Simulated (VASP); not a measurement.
A run of VASP 6.6.1 is set up as follows.

The input INCAR:

```
SYSTEM = RaGe
PREC     = Accurate       ! precision mode
ENCUT    = 500            ! plane-wave cutoff, eV
EDIFF    = 1E-6           ! SCF threshold, eV
ISMEAR   = 0              ! smearing method
SIGMA    = 0.05           ! smearing width, eV
LREAL    = .False.        ! projectors in reciprocal space
LASPH    = .True.         ! aspherical terms in the spheres
NELM     = 120            ! most SCF steps
ALGO     = Normal         ! electronic algorithm
ISIF     = 2              ! what is computed and relaxed
LWAVE    = .False.        ! write WAVECAR
LCHARG   = .False.        ! write CHGCAR
GGA      = PS             ! functional
NBANDS   = 19             ! bands
GGA_COMPAT= .False.
```

The input KPOINTS:

```
Automatic mesh
0
Gamma
  8 8 8
  0 0 0
```

POSCAR

```
RaGe
1.0
    4.0252569214      0.0000000000      0.0000000000
    0.0000000000      4.0252569214      0.0000000000
    0.0000000000      0.0000000000      4.0252569214
Ra Ge
1 1
Direct
    0.0000000000      0.0000000000      0.0000000000
    0.5000000000      0.5000000000      0.5000000000
```

Potentials or basis: VASP PAW PBE potentials, release 64 (Ra_sv, Ge_d).

Launch:

```sh
$ cat potpaw_PBE.64/Ra_sv/POTCAR potpaw_PBE.64/Ge_d/POTCAR > POTCAR
$ mpirun -np 1 vasp_std > vasp.out
```

**Question.** Estimate the band gap on the k mesh.

**Answer.** Zero (bands 12 and 13 overlap by 3.33 eV).

**Question.** Estimate the pressure.

**Answer.** 1.3 GPa.

Caveat: the PAW data sets were made with another functional, which shifts forces and pressure a little; spin-orbit coupling is left out, which moves the levels of the heavy elements.

Time and hardware: the PBEsol single point behind this (2 atoms in its input) needed 21 s of wall time on one MPI rank of AMD EPYC 9R45 (Zen 5). The host was shared with other jobs, which can slow a run.
